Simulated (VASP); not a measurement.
# VN (Fm-3m) in VASP: single point with PBE

Aim: the single point of VN with PBE.

All numbers are computed with VASP 6.6.1; they aren't measurements. Logs are shortened: lines on timing, memory, paths and dates and some standing lists are left out, and cuts for length are marked.

**1. The cell of the first run**

Symmetry: Fm-3m, No. 225, cubic system. The conventional cell has a = 4.171 Å, b = 4.171 Å, c = 4.171 Å, α = 90.00°, β = 90.00°, γ = 90.00°. Within 2.8 Å of V (site symmetry m-3m) lie 6 N at 2.09 Å. Within 2.8 Å of N (site symmetry m-3m) lie 6 V at 2.09 Å.

**2. Single point, PBE**

The input, INCAR:

```
SYSTEM = VN
PREC = Accurate ; ENCUT = 600
EDIFF = 1E-6 ; ISMEAR = -5
SIGMA = 0.1 ; LREAL = .False.
LASPH = .True. ; NELM = 120
ALGO = Normal ; ISIF = 2
LWAVE = .False. ; LCHARG = .True.
GGA = PE ; LELF = .True.
LVHAR = .True. ; NBANDS = 16
GGA_COMPAT = .False.
```

The input, KPOINTS:

```
Automatic mesh
0
Gamma
  10 10 10
  0 0 0
```

The input, POSCAR:

```
VN
1.0
    0.0000000000      2.0856390000      2.0856390000
    2.0856390000      0.0000000000      2.0856390000
    2.0856390000      2.0856390000      0.0000000000
V N
1 1
Direct
    0.0000000000      0.0000000000      0.0000000000
    0.5000000000      0.5000000000      0.5000000000
```

Potentials or basis: VASP PAW PBE potentials, release 64 (V_sv, N).

Launch:

```bash
cat potpaw_PBE.64/V_sv/POTCAR potpaw_PBE.64/N/POTCAR > POTCAR
mpirun -np 1 vasp_std > vasp.out
```

OUTCAR:

```text
SYSTEM = VN
   PREC = Accurate
   ENCUT = 600
   EDIFF = 1E-6
   ISMEAR = -5
   LREAL = .False.
   LASPH = .True.
   NELM = 120
   ISIF = 2
   GGA = PE

 ion  position               nearest neighbor table
   1  0.000  0.000  0.000-   2 2.09   2 2.09   2 2.09   2 2.09   2 2.09   2 2.09
   2  0.500  0.500  0.500-   1 2.09   1 2.09   1 2.09   1 2.09   1 2.09   1 2.09

  LATTYP: Found a face centered cubic cell.
 ALAT       =     4.1712780000

  Lattice vectors:

 A1 = (   0.0000000000,   2.0856390000,   2.0856390000)
 A2 = (   2.0856390000,   0.0000000000,   2.0856390000)
 A3 = (   2.0856390000,   2.0856390000,   0.0000000000)

Analysis of symmetry for initial positions (statically):
=====================================================================
 Subroutine PRICEL returns:
 Original cell was already a primitive cell.

 Routine SETGRP: Setting up the symmetry group for a
 face centered cubic supercell.

 Subroutine GETGRP returns: Found 48 space group operations
 (whereof 48 operations were pure point group operations)
 out of a pool of 48 trial point group operations.

The static configuration has the point symmetry O_h .

Analysis of symmetry for dynamics (positions and initial velocities):
=====================================================================
 Subroutine PRICEL returns:
 Original cell was already a primitive cell.

 Routine SETGRP: Setting up the symmetry group for a
 face centered cubic supercell.

 Subroutine GETGRP returns: Found 48 space group operations
 (whereof 48 operations were pure point group operations)
 out of a pool of 48 trial point group operations.

The dynamic configuration has the point symmetry O_h .

 Subroutine INISYM returns: Found 48 space group operations
 (whereof 48 operations are pure point group operations),
 and found     1 'primitive' translations

----------------------------------------------------------------------------------------

                                     Primitive cell

  volume of cell :      18.1446

  direct lattice vectors                    reciprocal lattice vectors
     0.000000000  2.085639000  2.085639000    -0.239734681  0.239734681  0.239734681
     2.085639000  0.000000000  2.085639000     0.239734681 -0.239734681  0.239734681
     2.085639000  2.085639000  0.000000000     0.239734681  0.239734681 -0.239734681

  length of vectors
     2.949538960  2.949538960  2.949538960     0.415232648  0.415232648  0.415232648

  position of ions in fractional coordinates (direct lattice)
     0.000000000  0.000000000  0.000000000
     0.500000000  0.500000000  0.500000000

  ion indices of the primitive-cell ions
   primitive index   ion index
                 1           1
                 2           2

----------------------------------------------------------------------------------------

 KPOINTS: Automatic mesh

Automatic generation of k-mesh.
 Grid dimensions read from file:
 generate k-points for:   10   10   10

 Generating k-lattice:

  Cartesian coordinates                     Fractional coordinates (reciprocal lattice)
    -0.023973468  0.023973468  0.023973468     0.100000000  0.000000000  0.000000000
     0.023973468 -0.023973468  0.023973468     0.000000000  0.100000000  0.000000000
     0.023973468  0.023973468 -0.023973468     0.000000000  0.000000000  0.100000000

  Length of vectors
     0.041523265  0.041523265  0.041523265

  Shift w.r.t. Gamma in fractional coordinates (k-lattice)
     0.000000000  0.000000000  0.000000000

 TETIRR: Found    148 inequivalent tetrahedra from     6000

 Subroutine IBZKPT returns following result:
 ===========================================

 Found     47 irreducible k-points:

 Following reciprocal coordinates:
            Coordinates               Weight
  0.000000  0.000000  0.000000      1.000000
  0.100000  0.000000  0.000000      8.000000
  0.200000  0.000000  0.000000      8.000000
  0.300000  0.000000  0.000000      8.000000
  0.400000  0.000000  0.000000      8.000000
  0.500000  0.000000  0.000000      4.000000
[... 16 lines left out ...]
  0.300000  0.300000  0.000000      6.000000
  0.400000  0.300000  0.000000     24.000000
 [... further k-points ...]
   k-points           NKPTS =     47   k-points in BZ     NKDIM =     47   number of bands    NBANDS=     16
   number of dos      NEDOS =    301   number of ions     NIONS =      2
   total plane-waves  NPLWV =  13824
   dimension x,y,z NGX =    24 NGY =   24 NGZ =   24
   dimension x,y,z NGXF=    48 NGYF=   48 NGZF=   48
   ions per type =               1   1
   NGX,Y,Z   is equivalent  to a cutoff of  13.53, 13.53, 13.53 a.u.
   NGXF,Y,Z  is equivalent  to a cutoff of  27.05, 27.05, 27.05 a.u.
 SYSTEM =  VN
   PREC   = accura    normal or accurate (medium, high low for compatibility)
   ISTART =      0    job   : 0-new  1-cont  2-samecut
   ICHARG =      2    charge: 1-file 2-atom 10-const
   ISPIN  =      1    spin polarized calculation?
   LNONCOLLINEAR =      F non collinear calculations
   LSORBIT =      F    spin-orbit coupling
   LASPH  =      T    aspherical Exc in radial PAW
   ENCUT  =  600.0 eV  44.10 Ry    6.64 a.u.   5.89  5.89  5.89*2*pi/ulx,y,z
   NELM   =    120;   NELMIN=  2; NELMDL= -5     # of ELM steps
   EDIFF  = 0.1E-05   stopping-criterion for ELM
   LREAL  =      F    real-space projection
   EDIFFG = 0.1E-04   stopping-criterion for IOM
   NSW    =      0    number of steps for IOM
   IBRION =     -1    ionic relax: 0-MD 1-quasi-New 2-CG
   NFREE  =      0    steps in history (QN), initial steepest desc. (CG)
   ISIF   =      2    stress and relaxation
   ISYM   =      2    0-nonsym 1-usesym 2-fastsym
   POTIM  = 0.5000    time-step for ionic-motion
   TEBEG  =    0.0;   TEEND  =   0.0 temperature during run
   PSTRESS=    0.0 pullay stress
   NELECT =      18.0000    total number of electrons
   NUPDOWN=      -1.0000    fix difference up-down
   EMIN   =  10.00;   EMAX   =-10.00  energy-range for DOS
   EFERMI =   0.00;   METHOD = LEGACY
   ISMEAR =    -5;   SIGMA  =   0.10  broadening in eV -4-tet -1-fermi 0-gaus
   EFERMI_NEDOS =   21; number of points for ismear=-14 and -15
   IALGO  =     38    algorithm
   IMIX   =      4    mixing-type and parameters
     AMIX     =   0.40;   BMIX     =  1.00
     AMIX_MAG =   1.60;   BMIX_MAG =  1.00
  volume/ion in A,a.u.               =       9.07        61.22
  Fermi-wavevector in a.u.,A,eV,Ry     =   1.632738  3.085428 36.270870  2.665834
  Thomas-Fermi vector in A             =   2.724659
   LORBIT       =      0    0 simple, 1 ext, 2 COOP (PROOUT), +10 PAW based schemes
   GGA     = PE    functional components
   LHFCALC =     F    Hartree Fock is set to
   AEXX    =    0.0000 exact exchange contribution
   IVDW    =     0    specifies the selected vdW correction
   LEPSILON=     F    determine dielectric tensor
   LRPA    =     F    only Hartree local field effects (RPA)
 non-spin polarized calculation
 Fermi weights with tetrahedron method with Bloechl corrections
  energy-cutoff  :      600.00
  volume of cell :       18.14
 maximum number of plane-waves:       620
   NGX = 11   NGY = 11   NGZ = 11

 number of electron      17.9999997 magnetization

 Free energy of the ion-electron system (eV)
  ---------------------------------------------------
  ext. energy  EPLUGINS =         0.00000000
  ---------------------------------------------------
  free energy    TOTEN  =       -19.28475303 eV

  energy without entropy =      -19.28475303  energy(sigma->0) =      -19.28475303

 E-fermi :  11.3772     XC(G=0): -13.3965

 val. band max:       11.4935755336   @ k =  -0.3000   0.4000   0.2000
 cond. band min:      10.9720670545   @ k =   0.0000   0.0000   0.0000
 fundamental gap:     -0.5215084791
 Fermi energy:        11.3772418925

 k-point     1 :       0.0000    0.0000    0.0000
  band No.  band energies     occupation
      1     -54.0185      2.00000
      2     -27.6698      2.00000
      3     -27.6698      2.00000
      4     -27.6698      2.00000
      5      -6.2640      2.00000
      6       9.2704      2.00000
[... 8 lines left out ...]
     15      25.3731      0.00000
     16      30.8452      0.00000

 k-point     2 :       0.1000    0.0000    0.0000
  band No.  band energies     occupation
      1     -54.0126      2.00000
      2     -27.7118      2.00000
      3     -27.6738      2.00000
      4     -27.6738      2.00000
      5      -6.0722      2.00000
      6       8.1290      2.00000
[... 8 lines left out ...]
     15      25.2288      0.00000
     16      30.6002      0.00000

 k-point     3 :       0.2000    0.0000    0.0000
  band No.  band energies     occupation
      1     -53.9971      2.00000
      2     -27.8207      2.00000
      3     -27.6842      2.00000
      4     -27.6842      2.00000
      5      -5.5368      2.00000
      6       6.3876      2.00000
[... 8 lines left out ...]
     15      24.5712      0.00000
     16      29.5706      0.00000

 k-point     4 :       0.3000    0.0000    0.0000
  band No.  band energies     occupation
      1     -53.9780      2.00000
      2     -27.9529      2.00000
      3     -27.6970      2.00000
      4     -27.6970      2.00000
      5      -4.7809      2.00000
      6       4.6729      2.00000
[... 8 lines left out ...]
     15      24.1617      0.00000
     16      27.9035      0.00000
[... 324 lines left out ...]
 k-point    22 :      -0.2000    0.2000    0.0000
  band No.  band energies     occupation
      1     -53.9714      2.00000
      2     -27.9287      2.00000
      3     -27.7782      2.00000
      4     -27.6925      2.00000
      5      -4.6605      2.00000
      6       4.6434      2.00000
[... 8 lines left out ...]
     15      23.6380      0.00000
     16      26.3084      0.00000

 k-point    23 :       0.3000    0.3000    0.0000
  band No.  band energies     occupation
      1     -53.9647      2.00000
      2     -27.9203      2.00000
      3     -27.7631      2.00000
      4     -27.7631      2.00000
      5      -4.8159      2.00000
      6       4.5799      2.00000
[... 8 lines left out ...]
     15      25.0891      0.00000
     16      25.6781      0.00000

 k-point    24 :       0.4000    0.3000    0.0000
  band No.  band energies     occupation
      1     -53.9525      2.00000
      2     -27.9731      2.00000
      3     -27.7907      2.00000
      4     -27.7782      2.00000
      5      -4.5492      2.00000
      6       4.4850      2.00000
[... 8 lines left out ...]
     15      24.3234      0.00000
     16      24.8317      0.00000

 [... further k-points ...]

------------------------ aborting loop because EDIFF is reached ----------------------------------------

  FORCE on cell =-STRESS in cart. coord.  units (eV):
  Direction    XX          YY          ZZ          XY          YZ          ZX
  --------------------------------------------------------------------------------------
  -------------------------------------------------------------------------------------
  Total       -1.2508014     -1.2508014     -1.2508014      0.0000000      0.0000000      0.0000000
  in kB     -110.4463936   -110.4463936   -110.4463936      0.0000000      0.0000000      0.0000000
  external PRESSURE =    -110.4463936 kB  Pullay stress =       0.0000000 kB

 VOLUME and BASIS-vectors are now :
 -----------------------------------------------------------------------------
  energy-cutoff  :      600.00
  volume of cell :       18.14
      direct lattice vectors                 reciprocal lattice vectors
     0.000000000  2.085639000  2.085639000    -0.239734681  0.239734681  0.239734681
     2.085639000  0.000000000  2.085639000     0.239734681 -0.239734681  0.239734681
     2.085639000  2.085639000  0.000000000     0.239734681  0.239734681 -0.239734681

 POSITION                                       TOTAL-FORCE (eV/Angst)
 -----------------------------------------------------------------------------------
      0.00000      0.00000      0.00000        -0.000000     -0.000000     -0.000000
      2.08564      2.08564      2.08564         0.000000      0.000000      0.000000
 -----------------------------------------------------------------------------------
    total drift:                                0.000000     -0.000000     -0.000000

  FREE ENERGIE OF THE ION-ELECTRON SYSTEM (eV)
  ---------------------------------------------------
  free  energy   TOTEN  =       -19.2847530345 eV

  energy  without entropy=      -19.2847530345  energy(sigma->0) =      -19.28475303
```

Run time: 10 s. Hardware: 1 thread of AMD EPYC 9R45 (Zen 5), shared host; peak memory 0.12 GiB.

Results:

* Free energy: -19.2848 eV
* Pressure: -11.0 GPa
* Band gap on the k mesh: zero (band 9 reaches 11.97 eV, above the bottom of band 10 at 9.97 eV)

Caveat: the run has no spin polarisation; tetrahedron occupations give inexact forces and stress in metals.
